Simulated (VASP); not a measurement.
Write the native input for VASP 6.6.1 that does the following.

```yaml
Task: single point
Functional: PBEsol
Dispersion: D3(BJ)
Potentials_or_basis: VASP PAW PBE potentials, release 64 (O, Zr_sv, C)
Cutoff: 520 eV
k_mesh: 12 × 12 × 1
Occupations: gaussian, width 0.04 eV
Spin: no spin polarisation
Dipole_correction: yes
Further_INCAR_settings: ALGO = Normal; EDIFF = 1e-06; NBANDS = 28; NELMDL = -8
```

The structure of Zr2CO2 (v_ha.b) lies in POSCAR:

```
Zr2CO2
1.0
    3.1813366854      0.0000000000      0.0000000000
   -1.5906683427      2.7551183875      0.0000000000
    0.0000000000      0.0000000000     26.0000000000
O Zr C
2 2 1
Direct
    0.0000000000      0.0000000000      0.5266307541
    0.3333333333      0.6666666667      0.7080741261
    0.3333333333      0.6666666667      0.5635307916
    0.0000000000      0.0000000000      0.6709938366
    0.6666666667      0.3333333333      0.6172260640
```

The input as run:

INCAR

```
SYSTEM = Zr2CO2
PREC     = Accurate       ! precision mode
ENCUT    = 520            ! plane-wave cutoff, eV
EDIFF    = 1E-6           ! SCF threshold, eV
ISMEAR   = 0              ! smearing method
SIGMA    = 0.04           ! smearing width, eV
LREAL    = .FALSE.        ! projectors in reciprocal space
LASPH    = .TRUE.         ! aspherical terms in the spheres
NELM     = 120            ! most SCF steps
ALGO     = Normal         ! electronic algorithm
ISIF     = 2              ! what is computed and relaxed
LWAVE    = .FALSE.        ! write WAVECAR
LCHARG   = .FALSE.        ! write CHGCAR
LDIPOL   = .TRUE.       
IDIPOL   = 3            
DIPOL    = 0.5 0.5 0.617
GGA      = PS             ! functional
IVDW     = 12             ! dispersion correction
NBANDS   = 28             ! bands
GGA_COMPAT= .FALSE.      
NELMDL   = -8
```

KPOINTS

```
regular mesh
0
G
  12 12 1
  0 0 0
```

Potentials or basis: VASP PAW PBE potentials, release 64 (O, Zr_sv, C).

Run with:

```sh
$ cat potpaw_PBE.64/O/POTCAR potpaw_PBE.64/Zr_sv/POTCAR potpaw_PBE.64/C/POTCAR > POTCAR
$ mpirun -np 1 vasp_std > vasp.out
```

Results of the run:

- Largest force: 0.113 eV/Å
- Band gap on the k mesh: 0.68 eV, indirect (least direct gap 1.59 eV)
- Dispersion energy per atom: -0.194 eV

Caveat: the PAW data sets were made with another functional, which shifts forces and pressure a little.

Wall time 2.9 min on 1 thread of Intel(R) Xeon(R) Platinum 8488C (Sapphire Rapids), with other jobs on the host, peak memory 0.38 GiB.
